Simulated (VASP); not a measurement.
# SrO (P6_3/mmc) in VASP: further runs

Aim: see how the results for SrO move with the level of theory and the settings. Levels: LDA, HSE06. Tasks: single point.

All numbers are computed with VASP 6.6.1; they aren't measurements. Logs are shortened: lines on timing, memory, paths and dates and some standing lists are left out, and cuts for length are marked.

## Step 1: The cell of the first run

It takes space group P6_3/mmc (No. 194, hexagonal). Conventional cell: a = 4.270 Å, b = 4.270 Å, c = 5.144 Å, α = 90.00°, β = 90.00°, γ = 120.00°. Within 3.3 Å of Sr (site symmetry -6m2) lie 5 O at 2.47 to 2.57 Å. Within 3.3 Å of O (site symmetry -6m2) lie 5 Sr at 2.47 to 2.57 Å.

## Step 2: Single point, LDA

Contents of INCAR:

```
  PREC = Accurate
  ENCUT = 520
  EDIFF = 1E-6
  ISMEAR = 0
  SIGMA = 0.01
  LREAL = False
  LASPH = True
  NELM = 60
  ALGO = Normal
  ISIF = 2
  LWAVE = False
  LCHARG = True
  GGA = CA
  LELF = True
  LVHAR = True
  NBANDS = 24
```

Contents of KPOINTS:

```
Automatic mesh
0
Gamma
  12 12 6
```

Contents of POSCAR:

```
SrO
1.0
    4.2700252752      0.0000000000      0.0000000000
   -2.1350126376      3.6979503631      0.0000000000
    0.0000000000      0.0000000000      5.1444569814
Sr O
2 2
Direct
    0.3333333333      0.6666666667      0.2500000000
    0.6666666667      0.3333333333      0.7500000000
    0.6666666667      0.3333333333      0.2500000000
    0.3333333333      0.6666666667      0.7500000000
```

Potentials or basis: VASP PAW LDA potentials, release 64 (Sr_sv, O).

The run is started by

```bash
cat potpaw_LDA.64/Sr_sv/POTCAR potpaw_LDA.64/O/POTCAR > POTCAR
mpirun -np 1 vasp_std > vasp.out
```

OUTCAR:

```text
PREC = Accurate
   ENCUT = 520
   EDIFF = 1E-6
   ISMEAR = 0
   LREAL = False
   LASPH = True
   NELM = 60
   ISIF = 2
   GGA = CA

 ion  position               nearest neighbor table
   1  0.333  0.667  0.250-   3 2.47   3 2.47   3 2.47   4 2.57   4 2.57   2 3.56   2 3.56   2 3.56
                             2 3.56   2 3.56   2 3.56
   2  0.667  0.333  0.750-   4 2.47   4 2.47   4 2.47   3 2.57   3 2.57   1 3.56   1 3.56   1 3.56
                             1 3.56   1 3.56   1 3.56
   3  0.667  0.333  0.250-   1 2.47   1 2.47   1 2.47   2 2.57   2 2.57
   4  0.333  0.667  0.750-   2 2.47   2 2.47   2 2.47   1 2.57   1 2.57

  LATTYP: Found a hexagonal cell.
 ALAT       =     4.2700252752
 C/A-ratio  =     1.2047837307

  Lattice vectors:

 A1 = (   4.2700252752,   0.0000000000,   0.0000000000)
 A2 = (  -2.1350126376,   3.6979503631,   0.0000000000)
 A3 = (   0.0000000000,   0.0000000000,   5.1444569814)

Analysis of symmetry for initial positions (statically):
=====================================================================
 Subroutine PRICEL returns:
 Original cell was already a primitive cell.

 Routine SETGRP: Setting up the symmetry group for a
 hexagonal supercell.

 Subroutine GETGRP returns: Found 24 space group operations
 (whereof 12 operations were pure point group operations)
 out of a pool of 24 trial point group operations.

The static configuration has the point symmetry D_3d.
 The point group associated with its full space group is D_6h.

Analysis of symmetry for dynamics (positions and initial velocities):
=====================================================================
 Subroutine PRICEL returns:
 Original cell was already a primitive cell.

 Routine SETGRP: Setting up the symmetry group for a
 hexagonal supercell.

 Subroutine GETGRP returns: Found 24 space group operations
 (whereof 12 operations were pure point group operations)
 out of a pool of 24 trial point group operations.

The dynamic configuration has the point symmetry D_3d.
 The point group associated with its full space group is D_6h.

 Subroutine INISYM returns: Found 24 space group operations
 (whereof 12 operations are pure point group operations),
 and found     1 'primitive' translations

----------------------------------------------------------------------------------------

                                     Primitive cell

  volume of cell :      81.2327

  direct lattice vectors                    reciprocal lattice vectors
     4.270025275  0.000000000  0.000000000     0.234190651  0.135210036  0.000000000
    -2.135012638  3.697950363  0.000000000     0.000000000  0.270420071  0.000000000
     0.000000000  0.000000000  5.144456981     0.000000000  0.000000000  0.194383976

  length of vectors
     4.270025275  4.270025275  5.144456981     0.270420071  0.270420071  0.194383976

  position of ions in fractional coordinates (direct lattice)
     0.333333333  0.666666667  0.250000000
     0.666666667  0.333333333  0.750000000
     0.666666667  0.333333333  0.250000000
     0.333333333  0.666666667  0.750000000

  ion indices of the primitive-cell ions
   primitive index   ion index
                 1           1
                 2           2
                 3           3
                 4           4

----------------------------------------------------------------------------------------

 KPOINTS: Automatic mesh

Automatic generation of k-mesh.
 Grid dimensions read from file:
 generate k-points for:   12   12    6

 Generating k-lattice:

  Cartesian coordinates                     Fractional coordinates (reciprocal lattice)
     0.019515888  0.011267503  0.000000000     0.083333333  0.000000000  0.000000000
     0.000000000  0.022535006  0.000000000     0.000000000  0.083333333  0.000000000
     0.000000000  0.000000000  0.032397329     0.000000000  0.000000000  0.166666667

  Length of vectors
     0.022535006  0.022535006  0.032397329

  Shift w.r.t. Gamma in fractional coordinates (k-lattice)
     0.000000000  0.000000000  0.000000000

 Subroutine IBZKPT returns following result:
 ===========================================

 Found     76 irreducible k-points:

 Following reciprocal coordinates:
            Coordinates               Weight
  0.000000  0.000000  0.000000      1.000000
  0.083333  0.000000  0.000000      6.000000
  0.166667  0.000000  0.000000      6.000000
  0.250000  0.000000  0.000000      6.000000
  0.333333  0.000000  0.000000      6.000000
  0.416667  0.000000  0.000000      6.000000
[... 16 lines left out ...]
  0.250000  0.000000  0.166667     12.000000
  0.333333  0.000000  0.166667     12.000000
 [... further k-points ...]
   k-points           NKPTS =     76   k-points in BZ     NKDIM =     76   number of bands    NBANDS=     24
   number of dos      NEDOS =    301   number of ions     NIONS =      4
   total plane-waves  NPLWV =  40960
   dimension x,y,z NGX =    32 NGY =   32 NGZ =   40
   dimension x,y,z NGXF=    64 NGYF=   64 NGZF=   80
   ions per type =               2   2
   NGX,Y,Z   is equivalent  to a cutoff of  12.46, 12.46, 12.93 a.u.
   NGXF,Y,Z  is equivalent  to a cutoff of  24.92, 24.92, 25.85 a.u.
 SYSTEM =  unknown system
   PREC   = accura    normal or accurate (medium, high low for compatibility)
   ISTART =      0    job   : 0-new  1-cont  2-samecut
   ICHARG =      2    charge: 1-file 2-atom 10-const
   ISPIN  =      1    spin polarized calculation?
   LNONCOLLINEAR =      F non collinear calculations
   LSORBIT =      F    spin-orbit coupling
   LASPH  =      T    aspherical Exc in radial PAW
   ENCUT  =  520.0 eV  38.22 Ry    6.18 a.u.   7.94  7.94  9.57*2*pi/ulx,y,z
   NELM   =     60;   NELMIN=  2; NELMDL= -5     # of ELM steps
   EDIFF  = 0.1E-05   stopping-criterion for ELM
   LREAL  =      F    real-space projection
   EDIFFG = 0.1E-04   stopping-criterion for IOM
   NSW    =      0    number of steps for IOM
   IBRION =     -1    ionic relax: 0-MD 1-quasi-New 2-CG
   NFREE  =      0    steps in history (QN), initial steepest desc. (CG)
   ISIF   =      2    stress and relaxation
   ISYM   =      2    0-nonsym 1-usesym 2-fastsym
   POTIM  = 0.5000    time-step for ionic-motion
   TEBEG  =    0.0;   TEEND  =   0.0 temperature during run
   PSTRESS=    0.0 pullay stress
   NELECT =      32.0000    total number of electrons
   NUPDOWN=      -1.0000    fix difference up-down
   EMIN   =  10.00;   EMAX   =-10.00  energy-range for DOS
   EFERMI =   0.00;   METHOD = LEGACY
   ISMEAR =     0;   SIGMA  =   0.01  broadening in eV -4-tet -1-fermi 0-gaus
   EFERMI_NEDOS =   21; number of points for ismear=-14 and -15
   IALGO  =     38    algorithm
   IMIX   =      4    mixing-type and parameters
     AMIX     =   0.40;   BMIX     =  1.00
     AMIX_MAG =   1.60;   BMIX_MAG =  1.00
  volume/ion in A,a.u.               =      20.31       137.05
  Fermi-wavevector in a.u.,A,eV,Ry     =   1.200092  2.267845 19.595387  1.440220
  Thomas-Fermi vector in A             =   2.335937
   LORBIT       =      0    0 simple, 1 ext, 2 COOP (PROOUT), +10 PAW based schemes
   GGA     = CA    functional components
   LHFCALC =     F    Hartree Fock is set to
   AEXX    =    0.0000 exact exchange contribution
   IVDW    =     0    specifies the selected vdW correction
   LEPSILON=     F    determine dielectric tensor
   LRPA    =     F    only Hartree local field effects (RPA)
 non-spin polarized calculation
 Gauss-broadening in eV      SIGMA  =   0.01
  energy-cutoff  :      520.00
  volume of cell :       81.23
 maximum number of plane-waves:      2208
 NGX is ok and might be reduce to    32

 number of electron      32.0000009 magnetization

 Free energy of the ion-electron system (eV)
  ---------------------------------------------------
  ext. energy  EPLUGINS =         0.00000000
  ---------------------------------------------------
  free energy    TOTEN  =       -26.35611129 eV

  energy without entropy =      -26.35611129  energy(sigma->0) =      -26.35611129

 E-fermi :   0.5694     XC(G=0):  -9.4777

 val. band max:        0.4405218513   @ k =   0.0000   0.0000   0.0000
 cond. band min:       2.8981397278   @ k =   0.0000   0.0000   0.0000
 fundamental gap:      2.4576178765
 Fermi energy:         0.5694135277

 k-point     1 :       0.0000    0.0000    0.0000
  band No.  band energies     occupation
      1     -31.6675      2.00000
      2     -31.4908      2.00000
      3     -14.3399      2.00000
      4     -14.2630      2.00000
      5     -14.2599      2.00000
      6     -13.9171      2.00000
[... 16 lines left out ...]
     23       8.9194      0.00000
     24       9.1991      0.00000

 k-point     2 :       0.0833    0.0000    0.0000
  band No.  band energies     occupation
      1     -31.6636      2.00000
      2     -31.4922      2.00000
      3     -14.4879      2.00000
      4     -14.4251      2.00000
      5     -14.3251      2.00000
      6     -13.9279      2.00000
[... 16 lines left out ...]
     23       8.8034      0.00000
     24       8.8983      0.00000

 k-point     3 :       0.1667    0.0000    0.0000
  band No.  band energies     occupation
      1     -31.6524      2.00000
      2     -31.4965      2.00000
      3     -14.7996      2.00000
      4     -14.7078      2.00000
      5     -14.2821      2.00000
      6     -13.9562      2.00000
[... 16 lines left out ...]
     23       8.8334      0.00000
     24       8.8546      0.00000
[... 514 lines left out ...]
 k-point    23 :       0.2500    0.0000    0.1667
  band No.  band energies     occupation
      1     -31.6266      2.00000
      2     -31.5124      2.00000
      3     -15.2444      2.00000
      4     -15.1197      2.00000
      5     -14.0159      2.00000
      6     -13.9668      2.00000
[... 16 lines left out ...]
     23       9.0115      0.00000
     24       9.4774      0.00000

 k-point    24 :       0.3333    0.0000    0.1667
  band No.  band energies     occupation
      1     -31.6090      2.00000
      2     -31.5206      2.00000
      3     -15.4188      2.00000
      4     -15.3135      2.00000
      5     -13.9992      2.00000
      6     -13.9638      2.00000
[... 16 lines left out ...]
     23       9.1281      0.00000
     24       9.3240      0.00000

 [... further k-points ...]

------------------------ aborting loop because EDIFF is reached ----------------------------------------

  FORCE on cell =-STRESS in cart. coord.  units (eV):
  Direction    XX          YY          ZZ          XY          YZ          ZX
  --------------------------------------------------------------------------------------
  -------------------------------------------------------------------------------------
  Total       -1.7873914     -1.7873914     -1.9938825      0.0000000      0.0000000      0.0000000
  in kB      -35.2532518    -35.2532518    -39.3259363      0.0000000      0.0000000      0.0000000
  external PRESSURE =     -36.6108133 kB  Pullay stress =       0.0000000 kB

 VOLUME and BASIS-vectors are now :
 -----------------------------------------------------------------------------
  energy-cutoff  :      520.00
  volume of cell :       81.23
      direct lattice vectors                 reciprocal lattice vectors
     4.270025275  0.000000000  0.000000000     0.234190651  0.135210036  0.000000000
    -2.135012638  3.697950363  0.000000000     0.000000000  0.270420071  0.000000000
     0.000000000  0.000000000  5.144456981     0.000000000  0.000000000  0.194383976

 POSITION                                       TOTAL-FORCE (eV/Angst)
 -----------------------------------------------------------------------------------
     -0.00000      2.46530      1.28611         0.000000      0.000000     -0.000000
      2.13501      1.23265      3.85834        -0.000000     -0.000000     -0.000000
      2.13501      1.23265      1.28611         0.000000      0.000000      0.000000
     -0.00000      2.46530      3.85834        -0.000000      0.000000     -0.000000
 -----------------------------------------------------------------------------------
    total drift:                               -0.000000      0.000000     -0.000000

  FREE ENERGIE OF THE ION-ELECTRON SYSTEM (eV)
  ---------------------------------------------------
  free  energy   TOTEN  =       -26.3561112883 eV

  energy  without entropy=      -26.3561112883  energy(sigma->0) =      -26.35611129
```

Wall time 54 s (1 thread of Intel Xeon 6975P-C (Granite Rapids), shared host); peak memory 0.24 GiB.

What came out:

| Quantity | Value |
| --- | --- |
| Free energy | -26.3561 eV |
| Pressure | -3.7 GPa |
| Band gap on the k mesh | 2.46 eV |

Caveat: the cell stands under tension. A k mesh can miss the band edges.

## Step 3: Single point, HSE06

This run uses another cell than the first one, of 20.22 Å³/atom.

Contents of POSCAR:

```
SrO
1.0
    4.2636120495      0.0000000000      0.0000000000
   -2.1318060248      3.6923963468      0.0000000000
    0.0000000000      0.0000000000      5.1375013374
Sr O
2 2
Direct
    0.3333333333      0.6666666667      0.2500000000
    0.6666666667      0.3333333333      0.7500000000
    0.6666666667      0.3333333333      0.2500000000
    0.3333333333      0.6666666667      0.7500000000
```

Contents of INCAR.step1:

```
PREC     = Accurate       # precision mode
ENCUT    = 520            # plane-wave cutoff, eV
EDIFF    = 1E-5           # SCF threshold, eV
ISMEAR   = -1             # smearing method
SIGMA    = 0.02           # smearing width, eV
LREAL    = False          # projectors in reciprocal space
LASPH    = True           # aspherical terms in the spheres
NELM     = 60             # most SCF steps
ALGO     = Normal         # electronic algorithm
ISIF     = 2              # what is computed and relaxed
LWAVE    = True           # write WAVECAR
LCHARG   = False          # write CHGCAR
NBANDS   = 24             # bands
GGA      = PE             # functional
KPAR     = 4
```

Contents of INCAR.step2:

```
PREC     = Accurate       # precision mode
ENCUT    = 520            # plane-wave cutoff, eV
EDIFF    = 1E-7           # SCF threshold, eV
ISMEAR   = -1             # smearing method
SIGMA    = 0.02           # smearing width, eV
LREAL    = False          # projectors in reciprocal space
LASPH    = True           # aspherical terms in the spheres
NELM     = 60             # most SCF steps
ALGO     = Normal         # electronic algorithm
ISIF     = 2              # what is computed and relaxed
LWAVE    = False          # write WAVECAR
LCHARG   = False          # write CHGCAR
GGA      = PE             # functional
LHFCALC  = True           # exact exchange
HFSCREEN = 0.2079         # screening, 1/A
PRECFOCK = Normal       
NBANDS   = 24             # bands
ISTART   = 1            
KPAR     = 4
```

Contents of KPOINTS:

```
regular mesh
0
Gamma
  6 6 4
```

Potentials or basis: VASP PAW PBE potentials, release 64 (Sr_sv, O).

The run is started by

```bash
cat potpaw_PBE.64/Sr_sv/POTCAR potpaw_PBE.64/O/POTCAR > POTCAR
cp INCAR.step1 INCAR
mpirun -np 4 vasp_std > vasp.out
cp INCAR.step2 INCAR
mpirun -np 4 vasp_std > vasp.out
```

Wall time 42 min (4 MPI ranks of AMD EPYC 9R45 (Zen 5), shared host); peak memory 0.33 GiB.

Results (log left out):

```yaml
Free_energy: -28.1125 eV
Pressure: 0.5 GPa
Band_gap_on_the_k_mesh: 4.00 eV
```

Levels at points of the mesh, in eV from the valence-band top:
```
           k point  band 14  band 15  band 16  band 17  band 18  band 19
(0.00, 0.00, 0.00)    -0.94    -0.36     0.00     4.00     7.79     7.79
(0.50, 0.00, 0.00)    -0.38    -0.34    -0.27     5.72     6.33     6.65
(0.00, 0.00, 0.50)    -1.13    -1.13    -1.13     5.75     5.75     9.66
(0.50, 0.00, 0.50)    -0.94    -0.45    -0.45     6.39     6.39     9.13
```

Caveat: the PAW data sets were made with another functional, which shifts forces and pressure a little.

(Part 1 of 2 ends here.)
